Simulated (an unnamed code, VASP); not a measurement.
Two plane-wave programs on Cd3SeS2

File INCAR:

```
SYSTEM = Cd3SeS2
PREC     = Accurate       ! precision mode
ENCUT    = 500            ! plane-wave cutoff, eV
EDIFF    = 1E-6           ! SCF threshold, eV
ISMEAR   = 0              ! smearing method
SIGMA    = 0.1            ! smearing width, eV
LREAL    = .FALSE.        ! projectors in reciprocal space
LASPH    = .TRUE.         ! aspherical terms in the spheres
NELM     = 120            ! most SCF steps
ALGO     = Normal         ! electronic algorithm
ISIF     = 2              ! what is computed and relaxed
LWAVE    = .FALSE.        ! write WAVECAR
LCHARG   = .FALSE.        ! write CHGCAR
GGA      = PE             ! functional
NBANDS   = 66             ! bands
GGA_COMPAT= .FALSE.
```

KPOINTS

```
regular mesh
0
G
  3 3 4
  0 0 0
```

The input POSCAR:

```
Cd3SeS2
1.0
    6.4110317932     -3.7010474293      0.0000000000
    6.4110317932      3.7010474293      0.0000000000
    0.0000000000      0.0000000000      6.9632668725
Cd Se S
6 2 4
Direct
    0.4886889711      0.1666181644      0.1301529494
    0.5113110289      0.8333818356      0.6301529494
    0.8220328657      0.1779671343      0.6138071262
    0.1779671343      0.8220328657      0.1138071262
    0.8333818356      0.5113110289      0.1301529494
    0.1666181644      0.4886889711      0.6301529494
    0.8290845921      0.1709154079      0.9997027227
    0.1709154079      0.8290845921      0.4997027227
    0.4959826691      0.1666520495      0.5005921261
    0.5040173309      0.8333479505      0.0005921261
    0.8333479505      0.5040173309      0.5005921261
    0.1666520495      0.4959826691      0.0005921261
```

Input for the unnamed code:

```yaml
crystal:
  lattice:
    - [6.4110317932, -3.7010474293, 0.0]
    - [6.4110317932, 3.7010474293, 0.0]
    - [0.0, 0.0, 6.9632668725]
  atoms:
    - { symbol: Cd, position: [0.4886889711, 0.1666181644, 0.1301529494] }
    - { symbol: Cd, position: [0.5113110289, 0.8333818356, 0.6301529494] }
    - { symbol: Cd, position: [0.8220328657, 0.1779671343, 0.6138071262] }
    - { symbol: Cd, position: [0.1779671343, 0.8220328657, 0.1138071262] }
    - { symbol: Cd, position: [0.8333818356, 0.5113110289, 0.1301529494] }
    - { symbol: Cd, position: [0.1666181644, 0.4886889711, 0.6301529494] }
    - { symbol: Se, position: [0.8290845921, 0.1709154079, 0.9997027227] }
    - { symbol: Se, position: [0.1709154079, 0.8290845921, 0.4997027227] }
    - { symbol: S, position: [0.4959826691, 0.1666520495, 0.5005921261] }
    - { symbol: S, position: [0.5040173309, 0.8333479505, 0.0005921261] }
    - { symbol: S, position: [0.8333479505, 0.5040173309, 0.5005921261] }
    - { symbol: S, position: [0.1666520495, 0.4959826691, 0.0005921261] }
basis:
  ecutwfc: 420
kpoints:
  mp_grid: { grid: [3, 3, 4] }
hamiltonian:
  xc: pbe
scf:
  occupations: { method: gaussian, width: 0.1 }
  lower_state_search: "off"
output:
  forces: true
  stress: true
  eigenvalues: true
```

Alike in both runs: task single point; functional PBE; k mesh 3 × 3 × 4; occupations gaussian, width 0.1 eV; no spin polarisation.

|  | VASP | unnamed code |
| --- | --- | --- |
| version | VASP 6.6.1 | unnamed code |
| potentials or method | VASP PAW PBE potentials, release 64 (Cd, Se, S) | scalar-relativistic, plane waves, PAW |
| plane-wave cutoff (eV) | 500 | 420 |
| valence electrons in the cell | 108 | 176 |

The unnamed code gave:

| Property | Result |
| --- | --- |
| gap on the k mesh at the Fermi level (eV) | 0.88 |
| least direct gap on the mesh (eV) | 0.88 |
| pressure (GPa) | -0.6 |
| traceless stress, the component that is largest in VASP (GPa) | 0.05 |
| rms of the force components (eV/Å) | 0.025 |

What did VASP give for the same quantities?

gap on the k mesh at the Fermi level (eV): 0.88; least direct gap on the mesh (eV): 0.88; pressure (GPa): -0.3; traceless stress, the component that is largest in VASP (GPa): 0.06; rms of the force components (eV/Å): 0.026.

Atom by atom the forces differ by 0.001 eV/Å (rms over components). With one functional, cell and mesh, what is left measures potentials, basis and numerics. VASP's potentials hold 108 valence electrons a cell and the unnamed code's 176, so a difference there can come from the potentials and not from the codes.

How long it took:

|  | unnamed code | VASP |
| --- | --- | --- |
| wall time | 32 s | not given |
| run on | 1 thread | 1 core |
| processor | Arm Neoverse V2 | virtual AMD Turin |
| launch command | `dft run input.yaml --threads 1 --pin off --max-ram 2560MiB --backend cpu --events-out ev --progress --plain --runs-dir out` | `mpirun -np 1 vasp_std > vasp.out` |

Each run was timed once on a host shared with other jobs, which can slow it. A run may also have computed things that aren't shown. The unnamed code was a development build. These times show the scale of the cost.
